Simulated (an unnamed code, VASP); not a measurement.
## Li3Hg2: VASP beside the unnamed code

Contents of INCAR:

```
SYSTEM = Li3Hg2
ALGO = Fast
EDIFF = 1E-7
EDIFFG = -0.01
ENCUT = 600
GGA = PE
IBRION = 2
ISIF = 3
ISMEAR = 0
LASPH = .True.
LCHARG = .False.
LREAL = .False.
LWAVE = .False.
NELM = 60
NSW = 100
PREC = Accurate
SIGMA = 0.1
```

Contents of KPOINTS:

```
k-points
0
Gamma
  10 10 6
  0 0 0
```

The input POSCAR:

```
Li3Hg2
1.0
    3.8731978762      0.0000000000      0.0000000000
    0.0000000000      3.8731978762      0.0000000000
    0.0000000000      0.0000000000      6.7959984309
Li Hg
3 2
Direct
    0.5000000000      0.0000000000      0.0000000000
    0.0000000000      0.5000000000      0.0000000000
    0.5000000000      0.5000000000      0.5000000000
    0.0000000000      0.0000000000      0.7104650987
    0.0000000000      0.0000000000      0.2895349013
```

Input for the unnamed code:

```yaml
crystal:
  lattice:
    - [3.8731978762, 0.0, 0.0]
    - [0.0, 3.8731978762, 0.0]
    - [0.0, 0.0, 6.7959984309]
  atoms:
    - { symbol: Li, position: [0.5, 0.0, 0.0] }
    - { symbol: Li, position: [0.0, 0.5, 0.0] }
    - { symbol: Li, position: [0.5, 0.5, 0.5] }
    - { symbol: Hg, position: [0.0, 0.0, 0.7104650987] }
    - { symbol: Hg, position: [0.0, 0.0, 0.2895349013] }
basis:
  ecutwfc: 420
kpoints:
  mp_grid: { grid: [10, 10, 6] }
hamiltonian:
  xc: pbe
scf:
  occupations: { method: gaussian, width: 0.1 }
output:
  forces: true
  stress: true
  eigenvalues: true
  write_density: true
  write_potential: true
  elf: true
  volumetric_format: npy
relax:
  adjacent_minimum: "off"
  f_tol: 0.01
  max_steps: 80
  cell: { stress_tol: 0.05 }
```

Alike in both runs: task relaxation of cell and atoms; functional PBE; k mesh 10 × 10 × 6; occupations gaussian, width 0.1 eV; no spin polarisation.

```csv
,VASP,unnamed code
version,VASP 6.6.1,unnamed code
potentials or method,"VASP PAW PBE potentials, release 64 (Li_sv, Hg)","scalar-relativistic, plane waves, PAW"
plane-wave cutoff (eV),600,420
valence electrons in the cell,33,49
```

The unnamed code gave:

| Property | Result |
| --- | --- |
| gap on the k mesh at the Fermi level, each at its own relaxed structure (eV) | none |
| relaxed volume (Å³/atom) | 20.19 |
| relaxed length of the cell vector where the two differ most in proportion (Å) | 3.826 |

Question: Estimate VASP's values.

Answer: gap on the k mesh at the Fermi level, each at its own relaxed structure (eV): none; relaxed volume (Å³/atom): 20.12; relaxed length of the cell vector where the two differ most in proportion (Å): 3.819.

A gap of «none» marks a metal or a gap that the smearing closes. VASP's potentials hold 33 valence electrons a cell and the unnamed code's 49, so a difference there can come from the potentials and not from the codes.

Spin-orbit coupling is off throughout. Noted on VASP's run: the cutoff is under 1.25 times that of the potentials, so the pressure is a little rough.

Run times:

- unnamed code: 87 s of wall time on 1 thread of an Arm Neoverse V1, started by `dft run input.yaml --threads 1 --pin off --max-ram 2048MiB --backend cpu --events-out ev --progress --plain --runs-dir out`.

Each time is that of a single run on a host shared with other jobs, which can slow it. The unnamed code's time covers its whole relaxation, of 6 steps. The unnamed code was a development build. These times show the scale of the cost.
